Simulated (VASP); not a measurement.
# La2Os (P-3m1) in VASP: single point with LDA

Aim: the single point of La2Os with LDA.

Program: VASP 6.6.1. These are calculated values, not measurements. Logs are shortened: lines on timing, memory, paths and dates and some standing lists are left out, and cuts for length are marked.

## (1) The cell of the first run

The structure is trigonal, space group P-3m1 (No. 164). Conventional cell: a = 4.256 Å, b = 4.256 Å, c = 6.515 Å, α = 90.00°, β = 90.00°, γ = 120.00°. La (site symmetry 3m) has 3 Os at 2.86 Å and 3 La at 3.82 Å within 3.9 Å. Within 3.8 Å of Os (site symmetry -3m) lie 6 La at 2.86 Å.

## (2) Single point, LDA

POSCAR

```
La2Os
1.0
    4.2560972022      0.0000000000      0.0000000000
   -2.1280486011      3.6858882981      0.0000000000
    0.0000000000      0.0000000000      6.5150012000
La Os
2 1
Direct
    0.3333333333      0.6666666667      0.2240890000
    0.6666666667      0.3333333333      0.7759110000
    0.0000000000      0.0000000000      0.0000000000
```

INCAR.step1

```
PREC = Accurate
ENCUT = 520
EDIFF = 1E-6
ISMEAR = 0
SIGMA = 0.1
LREAL = False
LASPH = True
NELM = 80
ALGO = Fast
ISIF = 2
LWAVE = False
LCHARG = True
LMAXMIX = 6
NBANDS = 22
```

KPOINTS.step1

```
Automatic mesh
0
Gamma
  12 12 8
```

INCAR.step2

```
PREC = Accurate
ENCUT = 520
EDIFF = 1E-6
ISMEAR = -5
SIGMA = 0.1
LREAL = False
LASPH = True
NELM = 80
ALGO = Fast
ISIF = 2
LWAVE = False
LCHARG = False
LMAXMIX = 6
LORBIT = 11
NEDOS = 1001
ICHARG = 11
```

KPOINTS.step2

```
Automatic mesh
0
Gamma
  18 18 12
```

Potentials or basis: VASP PAW LDA potentials, release 64 (La, Os).

Started as:

```bash
$ cat potpaw_LDA.64/La/POTCAR potpaw_LDA.64/Os/POTCAR > POTCAR
$ cp INCAR.step1 INCAR
$ cp KPOINTS.step1 KPOINTS
$ mpirun -np 1 vasp_std > vasp.out
$ cp INCAR.step2 INCAR
$ cp KPOINTS.step2 KPOINTS
$ mpirun -np 1 vasp_std > vasp.out
```

OUTCAR:

```text
PREC = Accurate
   ENCUT = 520
   EDIFF = 1E-6
   ISMEAR = -5
   LREAL = False
   LASPH = True
   NELM = 80
   ISIF = 2
   LORBIT = 11
   ICHARG = 11

 ion  position               nearest neighbor table
   1  0.333  0.667  0.224-   3 2.86   3 2.86   3 2.86
   2  0.667  0.333  0.776-   3 2.86   3 2.86   3 2.86
   3  0.000  0.000  0.000-   1 2.86   2 2.86   2 2.86   1 2.86   2 2.86   1 2.86

  LATTYP: Found a hexagonal cell.
 ALAT       =     4.2560972022
 C/A-ratio  =     1.5307453967

  Lattice vectors:

 A1 = (   4.2560972022,   0.0000000000,   0.0000000000)
 A2 = (  -2.1280486011,   3.6858882981,   0.0000000000)
 A3 = (   0.0000000000,   0.0000000000,   6.5150012000)

Analysis of symmetry for initial positions (statically):
=====================================================================
 Subroutine PRICEL returns:
 Original cell was already a primitive cell.

 Routine SETGRP: Setting up the symmetry group for a
 hexagonal supercell.

 Subroutine GETGRP returns: Found 12 space group operations
 (whereof 12 operations were pure point group operations)
 out of a pool of 24 trial point group operations.

The static configuration has the point symmetry D_3d.

Analysis of symmetry for dynamics (positions and initial velocities):
=====================================================================
 Subroutine PRICEL returns:
 Original cell was already a primitive cell.

 Routine SETGRP: Setting up the symmetry group for a
 hexagonal supercell.

 Subroutine GETGRP returns: Found 12 space group operations
 (whereof 12 operations were pure point group operations)
 out of a pool of 24 trial point group operations.

The dynamic configuration has the point symmetry D_3d.

 Subroutine INISYM returns: Found 12 space group operations
 (whereof 12 operations are pure point group operations),
 and found     1 'primitive' translations

----------------------------------------------------------------------------------------

                                     Primitive cell

  volume of cell :     102.2041

  direct lattice vectors                    reciprocal lattice vectors
     4.256097202  0.000000000  0.000000000     0.234957040  0.135652510  0.000000000
    -2.128048601  3.685888298  0.000000000     0.000000000  0.271305020  0.000000000
     0.000000000  0.000000000  6.515001200     0.000000000  0.000000000  0.153491913

  length of vectors
     4.256097202  4.256097202  6.515001200     0.271305020  0.271305020  0.153491913

  position of ions in fractional coordinates (direct lattice)
     0.333333333  0.666666667  0.224089000
     0.666666667  0.333333333  0.775911000
     0.000000000  0.000000000  0.000000000

  ion indices of the primitive-cell ions
   primitive index   ion index
                 1           1
                 2           2
                 3           3

----------------------------------------------------------------------------------------

 KPOINTS: Automatic mesh

Automatic generation of k-mesh.
 Grid dimensions read from file:
 generate k-points for:   18   18   12

 Generating k-lattice:

  Cartesian coordinates                     Fractional coordinates (reciprocal lattice)
     0.013053169  0.007536251  0.000000000     0.055555556  0.000000000  0.000000000
     0.000000000  0.015072501  0.000000000     0.000000000  0.055555556  0.000000000
     0.000000000  0.000000000  0.012790993     0.000000000  0.000000000  0.083333333

  Length of vectors
     0.015072501  0.015072501  0.012790993

  Shift w.r.t. Gamma in fractional coordinates (k-lattice)
     0.000000000  0.000000000  0.000000000

 TETIRR: Found   5714 inequivalent tetrahedra from    23328

 Subroutine IBZKPT returns following result:
 ===========================================

 Found    394 irreducible k-points:

 Following reciprocal coordinates:
            Coordinates               Weight
  0.000000  0.000000  0.000000      1.000000
  0.055556  0.000000  0.000000      6.000000
  0.111111  0.000000  0.000000      6.000000
  0.166667  0.000000  0.000000      6.000000
  0.222222  0.000000  0.000000      6.000000
  0.277778  0.000000  0.000000      6.000000
[... 16 lines left out ...]
  0.333333  0.111111  0.000000     12.000000
  0.388889  0.111111  0.000000     12.000000
 [... further k-points ...]
   k-points           NKPTS =    394   k-points in BZ     NKDIM =    394   number of bands    NBANDS=     19
   number of dos      NEDOS =   1001   number of ions     NIONS =      3
   total plane-waves  NPLWV =  49152
   dimension x,y,z NGX =    32 NGY =   32 NGZ =   48
   dimension x,y,z NGXF=    64 NGYF=   64 NGZF=   96
   ions per type =               2   1
   NGX,Y,Z   is equivalent  to a cutoff of  12.50, 12.50, 12.25 a.u.
   NGXF,Y,Z  is equivalent  to a cutoff of  25.00, 25.00, 24.50 a.u.
 SYSTEM =  unknown system
   PREC   = accura    normal or accurate (medium, high low for compatibility)
   ISTART =      0    job   : 0-new  1-cont  2-samecut
   ICHARG =     11    charge: 1-file 2-atom 10-const
   ISPIN  =      1    spin polarized calculation?
   LNONCOLLINEAR =      F non collinear calculations
   LSORBIT =      F    spin-orbit coupling
   LASPH  =      T    aspherical Exc in radial PAW
   ENCUT  =  520.0 eV  38.22 Ry    6.18 a.u.   7.91  7.91 12.11*2*pi/ulx,y,z
   NELM   =     80;   NELMIN=  2; NELMDL=  0     # of ELM steps
   EDIFF  = 0.1E-05   stopping-criterion for ELM
   LREAL  =      F    real-space projection
   EDIFFG = 0.1E-04   stopping-criterion for IOM
   NSW    =      0    number of steps for IOM
   IBRION =     -1    ionic relax: 0-MD 1-quasi-New 2-CG
   NFREE  =      0    steps in history (QN), initial steepest desc. (CG)
   ISIF   =      2    stress and relaxation
   ISYM   =      2    0-nonsym 1-usesym 2-fastsym
   POTIM  = 0.5000    time-step for ionic-motion
   TEBEG  =    0.0;   TEEND  =   0.0 temperature during run
   PSTRESS=    0.0 pullay stress
   NELECT =      30.0000    total number of electrons
   NUPDOWN=      -1.0000    fix difference up-down
   EMIN   =  10.00;   EMAX   =-10.00  energy-range for DOS
   EFERMI =   0.00;   METHOD = LEGACY
   ISMEAR =    -5;   SIGMA  =   0.10  broadening in eV -4-tet -1-fermi 0-gaus
   EFERMI_NEDOS =   21; number of points for ismear=-14 and -15
   IALGO  =     68    algorithm
   IMIX   =      4    mixing-type and parameters
     AMIX     =   0.40;   BMIX     =  1.00
     AMIX_MAG =   1.60;   BMIX_MAG =  1.00
  volume/ion in A,a.u.               =      34.07       229.90
  Fermi-wavevector in a.u.,A,eV,Ry     =   1.087992  2.056007 16.105589  1.183727
  Thomas-Fermi vector in A             =   2.224164
   LORBIT       =     11    0 simple, 1 ext, 2 COOP (PROOUT), +10 PAW based schemes
   GGA     = CA    functional components
   LHFCALC =     F    Hartree Fock is set to
   AEXX    =    0.0000 exact exchange contribution
   IVDW    =     0    specifies the selected vdW correction
   LEPSILON=     F    determine dielectric tensor
   LRPA    =     F    only Hartree local field effects (RPA)
 non-spin polarized calculation
 RMM-DIIS sequential band-by-band and
 Fermi weights with tetrahedron method with Bloechl corrections
  energy-cutoff  :      520.00
  volume of cell :      102.20
 maximum number of plane-waves:      2781

 number of electron      29.9999997 magnetization

 Free energy of the ion-electron system (eV)
  ---------------------------------------------------
  ext. energy  EPLUGINS =         0.00000000
  ---------------------------------------------------
  free energy    TOTEN  =       -23.78052359 eV

  energy without entropy =      -23.78052359  energy(sigma->0) =      -23.78052359

 E-fermi :   6.1173     XC(G=0):  -9.6176

 val. band max:        6.1491698642   @ k =   0.3333   0.3333   0.4167
 cond. band min:       6.0551163608   @ k =  -0.1111   0.3333   0.2500
 fundamental gap:     -0.0940535034
 Fermi energy:         6.1172637048

 k-point     1 :       0.0000    0.0000    0.0000
  band No.  band energies     occupation
      1     -26.0687      2.00000
      2     -25.9564      2.00000
      3     -10.3893      2.00000
      4      -9.8313      2.00000
      5      -9.8313      2.00000
      6      -9.5753      2.00000
[... 11 lines left out ...]
     18       7.1913      0.00000
     19       8.1740      0.00000

 k-point     2 :       0.0556    0.0000    0.0000
  band No.  band energies     occupation
      1     -26.0668      2.00000
      2     -25.9565      2.00000
      3     -10.3824      2.00000
      4      -9.8412      2.00000
      5      -9.8322      2.00000
      6      -9.5921      2.00000
[... 11 lines left out ...]
     18       7.3065      0.00000
     19       8.1991      0.00000

 k-point     3 :       0.1111    0.0000    0.0000
  band No.  band energies     occupation
      1     -26.0611      2.00000
      2     -25.9569      2.00000
      3     -10.3624      2.00000
      4      -9.8683      2.00000
      5      -9.8345      2.00000
      6      -9.6392      2.00000
[... 11 lines left out ...]
     18       7.4204      0.00000
     19       8.1655      0.00000

 k-point     4 :       0.1667    0.0000    0.0000
  band No.  band energies     occupation
      1     -26.0523      2.00000
      2     -25.9576      2.00000
      3     -10.3317      2.00000
      4      -9.9075      2.00000
      5      -9.8378      2.00000
      6      -9.7069      2.00000
[... 11 lines left out ...]
     18       7.4679      0.00000
     19       8.2831      0.00000

 k-point     5 :       0.2222    0.0000    0.0000
  band No.  band energies     occupation
      1     -26.0412      2.00000
      2     -25.9588      2.00000
      3     -10.2943      2.00000
      4      -9.9554      2.00000
      5      -9.8415      2.00000
      6      -9.7800      2.00000
[... 11 lines left out ...]
     18       7.5399      0.00000
     19       8.3018      0.00000

 k-point     6 :       0.2778    0.0000    0.0000
  band No.  band energies     occupation
      1     -26.0288      2.00000
      2     -25.9605      2.00000
      3     -10.2567      2.00000
      4     -10.0095      2.00000
      5      -9.8447      2.00000
      6      -9.8400      2.00000
[... 11 lines left out ...]
     18       7.4628      0.00000
     19       8.3342      0.00000

 k-point     7 :       0.3333    0.0000    0.0000
  band No.  band energies     occupation
      1     -26.0162      2.00000
      2     -25.9631      2.00000
      3     -10.2303      2.00000
      4     -10.0606      2.00000
      5      -9.8737      2.00000
      6      -9.8469      2.00000
[... 11 lines left out ...]
     18       7.3383      0.00000
     19       7.7068      0.00000

 k-point     8 :       0.3889    0.0000    0.0000
  band No.  band energies     occupation
      1     -26.0046      2.00000
      2     -25.9666      2.00000
      3     -10.2284      2.00000
      4     -10.0900      2.00000
      5      -9.8786      2.00000
      6      -9.8479      2.00000
[... 256 lines left out ...]
 k-point    20 :       0.1667    0.1111    0.0000
  band No.  band energies     occupation
      1     -26.0368      2.00000
      2     -25.9592      2.00000
      3     -10.2796      2.00000
      4      -9.9561      2.00000
      5      -9.8711      2.00000
      6      -9.7940      2.00000
[... 11 lines left out ...]
     18       7.4988      0.00000
     19       7.8371      0.00000

 k-point    21 :       0.2222    0.1111    0.0000
  band No.  band energies     occupation
      1     -26.0251      2.00000
      2     -25.9610      2.00000
      3     -10.2446      2.00000
      4      -9.9999      2.00000
      5      -9.8990      2.00000
      6      -9.8285      2.00000
[... 11 lines left out ...]
     18       7.5282      0.00000
     19       7.7939      0.00000

 k-point    22 :       0.2778    0.1111    0.0000
  band No.  band energies     occupation
      1     -26.0132      2.00000
      2     -25.9635      2.00000
      3     -10.2199      2.00000
      4     -10.0461      2.00000
      5      -9.9149      2.00000
      6      -9.8457      2.00000
[... 11 lines left out ...]
     18       7.5860      0.00000
     19       7.6963      0.00000

 k-point    23 :       0.3333    0.1111    0.0000
  band No.  band energies     occupation
      1     -26.0022      2.00000
      2     -25.9668      2.00000
      3     -10.2161      2.00000
      4     -10.0757      2.00000
      5      -9.9114      2.00000
      6      -9.8537      2.00000
[... 11 lines left out ...]
     18       7.6612      0.00000
     19       8.0022      0.00000

 k-point    24 :       0.3889    0.1111    0.0000
  band No.  band energies     occupation
      1     -25.9934      2.00000
      2     -25.9706      2.00000
      3     -10.2273      2.00000
      4     -10.0851      2.00000
      5      -9.8973      2.00000
      6      -9.8516      2.00000
[... 11 lines left out ...]
     18       7.4874      0.00000
     19       7.8846      0.00000

 [... further k-points ...]

------------------------ aborting loop because EDIFF is reached ----------------------------------------

  FORCE on cell =-STRESS in cart. coord.  units (eV):
  Direction    XX          YY          ZZ          XY          YZ          ZX
  --------------------------------------------------------------------------------------
  -------------------------------------------------------------------------------------
  Total       -2.9065441     -2.9065441     -2.4779299     -0.0000000      0.0000000      0.0000000
  in kB      -45.5637328    -45.5637328    -38.8446664     -0.0000000      0.0000000      0.0000000
  external PRESSURE =     -43.3240440 kB  Pullay stress =       0.0000000 kB

 VOLUME and BASIS-vectors are now :
 -----------------------------------------------------------------------------
  energy-cutoff  :      520.00
  volume of cell :      102.20
      direct lattice vectors                 reciprocal lattice vectors
     4.256097202  0.000000000  0.000000000     0.234957040  0.135652510  0.000000000
    -2.128048601  3.685888298  0.000000000     0.000000000  0.271305020  0.000000000
     0.000000000  0.000000000  6.515001200     0.000000000  0.000000000  0.153491913

 POSITION                                       TOTAL-FORCE (eV/Angst)
 -----------------------------------------------------------------------------------
     -0.00000      2.45726      1.45994        -0.000000      0.000000     -0.471818
      2.12805      1.22863      5.05506         0.000000     -0.000000      0.471818
      0.00000      0.00000      0.00000         0.000000      0.000000      0.000000
 -----------------------------------------------------------------------------------
    total drift:                               -0.000000      0.000000      0.000000

  FREE ENERGIE OF THE ION-ELECTRON SYSTEM (eV)
  ---------------------------------------------------
  free  energy   TOTEN  =       -23.7805235928 eV

  energy  without entropy=      -23.7805235928  energy(sigma->0) =      -23.78052359

 total charge

# of ion       s       p       d       f       tot
--------------------------------------------------
    1        2.081   5.557   0.868   0.203   8.709
    2        2.081   5.557   0.868   0.203   8.709
    3        0.812   0.181   6.544   0.000   7.537
--------------------------------------------------
tot          4.974  11.294   8.281   0.406  24.955
```

Wall time 85 min (1 thread of Intel Xeon Platinum 8375C at 2.90GHz (Ice Lake), shared host); peak memory 0.95 GiB.

Results:

```yaml
Valence_electrons_inside_the_program's_atomic_spheres: La 8.71; Os 7.54
```

Levels at points of the mesh, in eV from the Fermi level:
```csv
k point,band 13,band 14,band 15,band 16,band 17,band 18
"(0.00, 0.00, 0.00)",-1.78,-1.75,-1.37,0.75,1.07,1.07
"(0.50, 0.00, 0.00)",-1.02,-0.97,-0.90,0.83,0.91,1.33
"(0.00, 0.00, 0.50)",-1.73,-1.66,-1.66,0.30,0.96,0.96
"(0.50, 0.00, 0.50)",-1.09,-0.97,-0.90,0.41,1.17,1.45
```

Caveat: spin-orbit coupling is left out, which moves the levels of the heavy elements.
